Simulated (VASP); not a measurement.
# W12C13 in VASP: single point with PBE

Aim: the single point of W12C13 with PBE.

Program: VASP 6.6.1. These are calculated values, not measurements. Logs are shortened: lines on timing, memory, paths and dates and some standing lists are left out, and cuts for length are marked.

**1. The cell of the first run**

The cell holds a slab with vacuum, 25 atoms: a = 5.799 Å, b = 5.799 Å, c = 20.076 Å, α = 90.00°, β = 90.00°, γ = 120.00°.

**2. Single point, PBE**

INCAR reads:

```
SYSTEM = W12C13
PREC = Accurate
ENCUT = 520
EDIFF = 1E-6
ISMEAR = -1
SIGMA = 0.1
LREAL = Auto
LASPH = .True.
NELM = 60
ALGO = Normal
ISIF = 2
LWAVE = .False.
LCHARG = .False.
GGA = PE
NBANDS = 128
```

KPOINTS reads:

```
Automatic mesh
0
Gamma
  3 3 1
  0 0 0
```

POSCAR reads:

```
W12C13
1.0
    5.7990000000      0.0000000000      0.0000000000
   -2.8995000000      5.0220810000      0.0000000000
    0.0000000000      0.0000000000     20.0755000000
W C
12 13
Direct
    0.0000000000      0.0000000000      0.0498120097
   -0.0053215433     -0.0002037004      0.1926414784
   -0.0116577014     -0.0009370617      0.3417932306
    0.0000000498      0.5000000996      0.0498120097
   -0.0053895438      0.4990933042      0.1925943563
   -0.0112761905      0.4997338753      0.3413822819
    0.5000000000      0.0000000000      0.0498120097
    0.4963227531      0.0003723556      0.1925242709
    0.4884538882     -0.0006355931      0.3408187592
    0.5000000498      0.5000000996      0.0498120097
    0.4958564585      0.4996984318      0.1890343952
    0.4878529529      0.4991685718      0.3232327962
    0.3333333831      0.1666667662      0.1203009140
    0.3229279993      0.1612110597      0.2595516924
    0.3454492815      0.2176028224      0.4007083759
    0.3333333333      0.6666666667      0.1203009140
    0.3229458268      0.6687655974      0.2592797689
    0.3456632801      0.6403405282      0.4003392194
    0.8333333831      0.1666667662      0.1203009140
    0.8260327648      0.1665514754      0.2652010660
    0.8176089374      0.1666743328      0.3967525591
    0.8333333333      0.6666666667      0.1203009140
    0.8302107336      0.6686232261      0.2601190506
    0.7704236181      0.6421726372      0.4014686060
    1.4919294445      0.5011573887      0.4252939155
```

Potentials or basis: VASP PAW PBE potentials, release 64 (W_sv, C).

Started as:

```bash
cat potpaw_PBE.64/W_sv/POTCAR potpaw_PBE.64/C/POTCAR > POTCAR
mpirun -np 1 vasp_std > vasp.out
```

OUTCAR:

```text
SYSTEM = W12C13
   PREC = Accurate
   ENCUT = 520
   EDIFF = 1E-6
   ISMEAR = -1
   LREAL = Auto
   LASPH = .True.
   NELM = 60
   ISIF = 2
   GGA = PE

 ion  position               nearest neighbor table
   1  0.000  0.000  0.050-  22 2.19  13 2.19  19 2.19   2 2.87  10 2.90   4 2.90   7 2.90   7 2.90
                            10 2.90   4 2.90
   2  0.995  1.000  0.193-  14 2.13  23 2.15  19 2.20  22 2.22  20 2.23  13 2.24   1 2.87   8 2.89
                             5 2.90  11 2.90   5 2.90  11 2.90   8 2.91   3 2.99
   3  0.988  0.999  0.342-  21 2.03  15 2.16  24 2.17  20 2.26  23 2.33  14 2.36   6 2.90   9 2.90
                             9 2.90   6 2.90  12 2.92  12 2.92   2 2.99
   4  0.000  0.500  0.050-  16 2.19  22 2.19  19 2.19   5 2.87   7 2.90   1 2.90  10 2.90  10 2.90
                             1 2.90   7 2.90
   5  0.995  0.499  0.193-  17 2.12  23 2.16  22 2.20  19 2.21  20 2.22  16 2.24   4 2.87   8 2.89
                            11 2.89   2 2.90   2 2.90  11 2.91   8 2.91   6 2.99
   6  0.989  0.500  0.341-  21 2.01  18 2.16  24 2.19  20 2.27  23 2.32  17 2.35   3 2.90   9 2.90
                             9 2.90   3 2.90  12 2.92  12 2.93   5 2.99
   7  0.500  0.000  0.050-  16 2.19  19 2.19  13 2.19   8 2.87  10 2.90   4 2.90   1 2.90   1 2.90
                             4 2.90  10 2.90
   8  0.496  0.000  0.193-  17 2.14  14 2.15  13 2.20  20 2.21  16 2.22  19 2.23   7 2.87   5 2.89
                             2 2.89  11 2.90  11 2.90   2 2.91   5 2.91   9 2.98
   9  0.488  0.999  0.341-  21 2.00  18 2.17  15 2.19  20 2.28  14 2.32  17 2.33   6 2.90   3 2.90
                             3 2.90   6 2.90  12 2.92  12 2.92   8 2.98
  10  0.500  0.500  0.050-  22 2.19  16 2.19  13 2.19  11 2.80   1 2.90   7 2.90   4 2.90   4 2.90
                             7 2.90   1 2.90
  11  0.496  0.500  0.189-  16 2.15  13 2.17  22 2.19  23 2.20  14 2.21  17 2.22  12 2.69  10 2.80
                             5 2.89   2 2.90   8 2.90   8 2.90   2 2.90   5 2.91
  12  0.488  0.499  0.323-  25 2.05  15 2.10  18 2.10  17 2.11  24 2.12  14 2.12  23 2.14  11 2.69
                             6 2.92   9 2.92   9 2.92   3 2.92   3 2.92   6 2.93
  13  0.333  0.167  0.120-  11 2.17  10 2.19   1 2.19   7 2.19   8 2.20   2 2.24
  14  0.323  0.161  0.260-  12 2.12   2 2.13   8 2.15  11 2.21   9 2.32   3 2.36
  15  0.345  0.218  0.401-  25 1.51  12 2.10   3 2.16   9 2.19
  16  0.333  0.667  0.120-  11 2.15   4 2.19  10 2.19   7 2.19   8 2.22   5 2.24
  17  0.323  0.669  0.259-  12 2.11   5 2.12   8 2.14  11 2.22   9 2.33   6 2.35
  18  0.346  0.640  0.400-  25 1.52  12 2.10   6 2.16   9 2.17
  19  0.833  0.167  0.120-   4 2.19   7 2.19   1 2.19   2 2.20   5 2.21   8 2.23
  20  0.826  0.167  0.265-   8 2.21   5 2.22   2 2.23   3 2.26   6 2.27   9 2.28
  21  0.818  0.167  0.397-   9 2.00   6 2.01   3 2.03
  22  0.833  0.667  0.120-  11 2.19  10 2.19   4 2.19   1 2.19   5 2.20   2 2.22
  23  0.830  0.669  0.260-  12 2.14   2 2.15   5 2.16  11 2.20   6 2.32   3 2.33
  24  0.770  0.642  0.401-  25 1.48  12 2.12   3 2.17   6 2.19
  25  0.492  0.501  0.425-  24 1.48  15 1.51  18 1.52  12 2.05

  LATTYP: Found a hexagonal cell.
 ALAT       =     5.7990000000
 C/A-ratio  =     3.4618899810

  Lattice vectors:

 A1 = (   5.7990000000,   0.0000000000,   0.0000000000)
 A2 = (  -2.8995000000,   5.0220810000,   0.0000000000)
 A3 = (   0.0000000000,   0.0000000000,  20.0755000000)

Analysis of symmetry for initial positions (statically):
=====================================================================
 Subroutine PRICEL returns:
 Original cell was already a primitive cell.

 Routine SETGRP: Setting up the symmetry group for a
 hexagonal supercell.

 Subroutine GETGRP returns: Found  1 space group operations
 (whereof  1 operations were pure point group operations)
 out of a pool of 24 trial point group operations.

The static configuration has the point symmetry C_1 .

Analysis of symmetry for dynamics (positions and initial velocities):
=====================================================================
 Subroutine PRICEL returns:
 Original cell was already a primitive cell.

 Routine SETGRP: Setting up the symmetry group for a
 hexagonal supercell.

 Subroutine GETGRP returns: Found  1 space group operations
 (whereof  1 operations were pure point group operations)
 out of a pool of 24 trial point group operations.

The dynamic configuration has the point symmetry C_1 .

 Subroutine INISYM returns: Found  1 space group operations
 (whereof  1 operations are pure point group operations),
 and found     1 'primitive' translations

----------------------------------------------------------------------------------------

                                     Primitive cell

  volume of cell :     584.6597

  direct lattice vectors                    reciprocal lattice vectors
[... 63 lines left out ...]

 KPOINTS: Automatic mesh

Automatic generation of k-mesh.
 Grid dimensions read from file:
 generate k-points for:    3    3    1

 Generating k-lattice:

  Cartesian coordinates                     Fractional coordinates (reciprocal lattice)
     0.057481175  0.033186774  0.000000000     0.333333333 -0.000000000  0.000000000
     0.000000000  0.066373548  0.000000000     0.000000000  0.333333333  0.000000000
     0.000000000  0.000000000  0.049811960     0.000000000  0.000000000  1.000000000

  Length of vectors
     0.066373545  0.066373548  0.049811960

  Shift w.r.t. Gamma in fractional coordinates (k-lattice)
     0.000000000  0.000000000  0.000000000

 Subroutine IBZKPT returns following result:
 ===========================================

 Found      5 irreducible k-points:

 Following reciprocal coordinates:
            Coordinates               Weight
  0.000000  0.000000  0.000000      1.000000
  0.333333  0.000000  0.000000      2.000000
  0.000000  0.333333  0.000000      2.000000
 -0.333333  0.333333  0.000000      2.000000
  0.333333  0.333333  0.000000      2.000000
   k-points           NKPTS =      5   k-points in BZ     NKDIM =      5   number of bands    NBANDS=    128
   number of dos      NEDOS =    301   number of ions     NIONS =     25
   total plane-waves  NPLWV = 345600
   dimension x,y,z NGX =    48 NGY =   48 NGZ =  150
   dimension x,y,z NGXF=    96 NGYF=   96 NGZF=  300
   ions per type =              12  13
   NGX,Y,Z   is equivalent  to a cutoff of  13.76, 13.76, 12.42 a.u.
   NGXF,Y,Z  is equivalent  to a cutoff of  27.52, 27.52, 24.84 a.u.
 SYSTEM =  W12C13
   PREC   = accura    normal or accurate (medium, high low for compatibility)
   ISTART =      0    job   : 0-new  1-cont  2-samecut
   ICHARG =      2    charge: 1-file 2-atom 10-const
   ISPIN  =      1    spin polarized calculation?
   LNONCOLLINEAR =      F non collinear calculations
   LSORBIT =      F    spin-orbit coupling
   LASPH  =      T    aspherical Exc in radial PAW
   ENCUT  =  520.0 eV  38.22 Ry    6.18 a.u.  10.78 10.78 37.33*2*pi/ulx,y,z
   NELM   =     60;   NELMIN=  2; NELMDL= -5     # of ELM steps
   EDIFF  = 0.1E-05   stopping-criterion for ELM
   LREAL  =      T    real-space projection
   EDIFFG = 0.1E-04   stopping-criterion for IOM
   NSW    =      0    number of steps for IOM
   IBRION =     -1    ionic relax: 0-MD 1-quasi-New 2-CG
   NFREE  =      0    steps in history (QN), initial steepest desc. (CG)
   ISIF   =      2    stress and relaxation
   ISYM   =      2    0-nonsym 1-usesym 2-fastsym
   POTIM  = 0.5000    time-step for ionic-motion
   TEBEG  =    0.0;   TEEND  =   0.0 temperature during run
   PSTRESS=    0.0 pullay stress
   NELECT =     220.0000    total number of electrons
   NUPDOWN=      -1.0000    fix difference up-down
   EMIN   =  10.00;   EMAX   =-10.00  energy-range for DOS
   EFERMI =   0.00;   METHOD = LEGACY
   ISMEAR =    -1;   SIGMA  =   0.10  broadening in eV -4-tet -1-fermi 0-gaus
   EFERMI_NEDOS =   21; number of points for ismear=-14 and -15
   IALGO  =     38    algorithm
   IMIX   =      4    mixing-type and parameters
     AMIX     =   0.40;   BMIX     =  1.00
     AMIX_MAG =   1.60;   BMIX_MAG =  1.00
  volume/ion in A,a.u.               =      23.39       157.82
  Fermi-wavevector in a.u.,A,eV,Ry     =   1.181902  2.233470 19.005862  1.396891
  Thomas-Fermi vector in A             =   2.318166
   LORBIT       =      0    0 simple, 1 ext, 2 COOP (PROOUT), +10 PAW based schemes
   GGA     = PE    functional components
[... 5 lines left out ...]
 non-spin polarized calculation
  energy-cutoff  :      520.00
  volume of cell :      584.66
 maximum number of plane-waves:     15795
 NGX is ok and might be reduce to    48

 number of electron     219.9999990 magnetization

 Free energy of the ion-electron system (eV)
  ---------------------------------------------------
  ext. energy  EPLUGINS =         0.00000000
  ---------------------------------------------------
  free energy    TOTEN  =      -262.67587576 eV

  energy without entropy =     -262.40330201  energy(sigma->0) =     -262.53958888

 E-fermi :   1.6589     XC(G=0):  -7.0286

 val. band max:        1.6520986042   @ k =   0.0000   0.3333   0.0000
 cond. band min:       1.6824212027   @ k =   0.0000   0.0000   0.0000
 fundamental gap:      0.0303225984
 Fermi energy:         1.6589238246

 k-point     1 :       0.0000    0.0000    0.0000
  band No.  band energies     occupation
      1     -72.3510      2.00000
      2     -72.3296      2.00000
      3     -72.2996      2.00000
      4     -72.2977      2.00000
      5     -72.2828      2.00000
      6     -72.2725      2.00000
[... 614 lines left out ...]
    121       3.9077      0.00000
    122       3.9230      0.00000
 [bands above 122 left out]

------------------------ aborting loop because EDIFF is reached ----------------------------------------

  FORCE on cell =-STRESS in cart. coord.  units (eV):
  Direction    XX          YY          ZZ          XY          YZ          ZX
  --------------------------------------------------------------------------------------
  -------------------------------------------------------------------------------------
  Total       -1.7277219     -1.7446161     -2.9818150      0.6507052     -0.1266165      2.8696085
  in kB       -4.7345776     -4.7808736     -8.1712423      1.7831655     -0.3469747      7.8637561
  external PRESSURE =      -5.8955645 kB  Pullay stress =       0.0000000 kB

 VOLUME and BASIS-vectors are now :
 -----------------------------------------------------------------------------
  energy-cutoff  :      520.00
  volume of cell :      584.66
      direct lattice vectors                 reciprocal lattice vectors
     5.799000000  0.000000000  0.000000000     0.172443525  0.099560322  0.000000000
    -2.899500000  5.022081000  0.000000000     0.000000000  0.199120643  0.000000000
     0.000000000  0.000000000 20.075500000     0.000000000  0.000000000  0.049811960

 POSITION                                       TOTAL-FORCE (eV/Angst)
 -----------------------------------------------------------------------------------
      0.00000      0.00000      1.00000        -0.057941      0.011711      0.896657
      2.86923      5.02106      3.86737         0.028177      0.019848     -0.002309
      2.83461      5.01738      6.86167         0.084591      0.055480     -0.101510
     -1.44975      2.51104      1.00000        -0.035235     -0.024035      0.890263
      4.32062      2.50649      3.86643         0.045076     -0.009869      0.004954
      4.28463      2.50970      6.85342         0.086819      0.011746     -0.052694
[... 17 lines left out ...]
      2.60571      3.22504      8.05968         0.390117      0.142874     -0.140187
      1.39959      2.51685      8.53799        -0.590295     -0.183085      0.125773
 -----------------------------------------------------------------------------------
    total drift:                               -0.010685     -0.004396     -0.008271

  FREE ENERGIE OF THE ION-ELECTRON SYSTEM (eV)
  ---------------------------------------------------
  free  energy   TOTEN  =      -262.6758757595 eV

  energy  without entropy=     -262.4033020073  energy(sigma->0) =     -262.53958888
```

Run time: 41 min. Hardware: 1 thread of Oxide Virtual Turin-like, shared host; peak memory 0.78 GiB.

What came out:

| Property | Result |
| --- | --- |
| Free energy | -262.6759 eV |
| Largest force | 1.000 eV/Å |
| Band gap on the k mesh | zero (bands 110 and 111 overlap by 0.69 eV) |

Forces in eV/Å, atoms in the order of the input:
```
W   -0.058  0.012  0.897
W    0.028  0.020 -0.002
W    0.085  0.055 -0.102
W   -0.035 -0.024  0.890
W    0.045 -0.010  0.005
W    0.087  0.012 -0.053
W   -0.019  0.008  0.877
W    0.015 -0.012  0.007
W    0.020 -0.029 -0.002
W   -0.032 -0.005  0.425
W    0.019  0.004  0.022
W    0.233  0.072  0.014
C   -0.151 -0.289 -0.875
C    0.066  0.029  0.061
C    0.130 -0.118  0.099
C   -0.417  0.150 -0.896
C    0.076  0.001  0.078
C    0.087  0.069  0.181
C   -0.151  0.000 -0.800
C   -0.007 -0.019 -0.019
C    0.072 -0.012  0.082
C    0.069  0.124 -0.841
C    0.038  0.002 -0.032
C    0.390  0.143 -0.140
C   -0.590 -0.183  0.126
```

Caveat: the k points lie up to 0.42 Å⁻¹ apart, too coarse for converged energies and pressures of a metal; there is no dipole correction, which matters where the two faces differ; spin-orbit coupling is left out, which moves the levels of the heavy elements.

The gap in the log of VASP goes by the Fermi energy; the results here count the filled bands.